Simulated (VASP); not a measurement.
Input of a VASP 6.6.1 run:

File INCAR:

```
ALGO     = Normal         # electronic algorithm
EDIFF    = 1E-6           # SCF threshold, eV
ENCUT    = 750            # plane-wave cutoff, eV
GGA      = PS             # functional
GGA_COMPAT= F            
ISIF     = 2              # what is computed and relaxed
ISMEAR   = 0              # smearing method
ISYM     = 0            
LASPH    = T              # aspherical terms in the spheres
LCHARG   = F              # write CHGCAR
LREAL    = F              # projectors in reciprocal space
LWAVE    = F              # write WAVECAR
NBANDS   = 9              # bands
NELM     = 120            # most SCF steps
PREC     = Accurate       # precision mode
SIGMA    = 0.01           # smearing width, eV
```

Contents of KPOINTS:

```
k-points
0
Gamma
  8 8 8
```

Contents of POSCAR:

```
LiH
1.0
    0.0000000000      2.1451220099      2.1451220099
    2.1451220099      0.0000000000      2.1451220099
    2.1451220099      2.1451220099      0.0000000000
Li H
1 1
Direct
    0.0000000000      0.0000000000      0.0000000000
    0.2500000000      0.2500000000      0.2500000000
```

Potentials or basis: VASP PAW PBE potentials, release 64 (Li_sv, H).

The run is started by

```bash
$ cat potpaw_PBE.64/Li_sv/POTCAR potpaw_PBE.64/H/POTCAR > POTCAR
$ mpirun -np 1 vasp_std > vasp.out
```

Task: Predict the pressure.

Result: -0.7 GPa.

Task: Predict the band gap on the k mesh.

Result: 3.97 eV (least direct gap 5.09 eV).

Caveat: the structure was generated, so it needn't be the stable form of LiH; the PAW data sets were made with another functional, which shifts forces and pressure a little. A k mesh can miss the band edges.

Timing: the PBEsol single point behind this (2 atoms in its input) took 49 s on one MPI rank of Intel Xeon Platinum 8259CL (Skylake/Cascade Lake). The host was shared with other jobs, which can slow a run.
